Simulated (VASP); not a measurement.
Write the native input for VASP 6.6.1 that does the following.

- Task: single point
- Functional: PBE
- Dispersion: D3(BJ)
- Potentials or basis: VASP PAW PBE potentials, release 64 (H, Cl, F)
- Cutoff: 520 eV
- k mesh: 12 × 12 × 6
- Occupations: gaussian, width 0.02 eV
- Spin: no spin polarisation
- Dipole correction: no
- Further INCAR settings: ALGO = Normal; EDIFF = 1e-06; NBANDS = 19

The structure of HClF2 lies in POSCAR:

```
HClF2
1.0
    3.9725569586      0.0000000000      0.0000000000
   -1.9862784793      3.4403352442      0.0000000000
    0.0000000000      0.0000000000      6.0603924885
H Cl F
1 1 2
Direct
    0.0000000000      0.0000000000      0.5000000000
    0.0000000000      0.0000000000      0.0000000000
    0.0000000000      0.0000000000      0.3127812696
    0.0000000000      0.0000000000      0.6872187304
```

The input as run:

INCAR

```
PREC     = Accurate       # precision mode
ENCUT    = 520            # plane-wave cutoff, eV
EDIFF    = 1E-6           # SCF threshold, eV
ISMEAR   = 0              # smearing method
SIGMA    = 0.02           # smearing width, eV
LREAL    = False          # projectors in reciprocal space
LASPH    = True           # aspherical terms in the spheres
NELM     = 80             # most SCF steps
ALGO     = Normal         # electronic algorithm
ISIF     = 2              # what is computed and relaxed
LWAVE    = False          # write WAVECAR
LCHARG   = False          # write CHGCAR
GGA      = PE             # functional
IVDW     = 12             # dispersion correction
NBANDS   = 19             # bands
```

KPOINTS

```
regular mesh
0
Gamma
  12 12 6
```

Potentials or basis: VASP PAW PBE potentials, release 64 (H, Cl, F).

The run is started by

```bash
$ cat potpaw_PBE.64/H/POTCAR potpaw_PBE.64/Cl/POTCAR potpaw_PBE.64/F/POTCAR > POTCAR
$ mpirun -np 1 vasp_std > vasp.out
```

Results of the run:

* Pressure: -0.5 GPa
* Largest force: 0.072 eV/Å
* Band gap on the k mesh: 1.35 eV
* Dispersion energy per atom: -0.041 eV

Run time: 44 s on 1 thread of Intel(R) Xeon(R) 6975P-C (Granite Rapids) (shared host), peak memory 0.26 GiB.
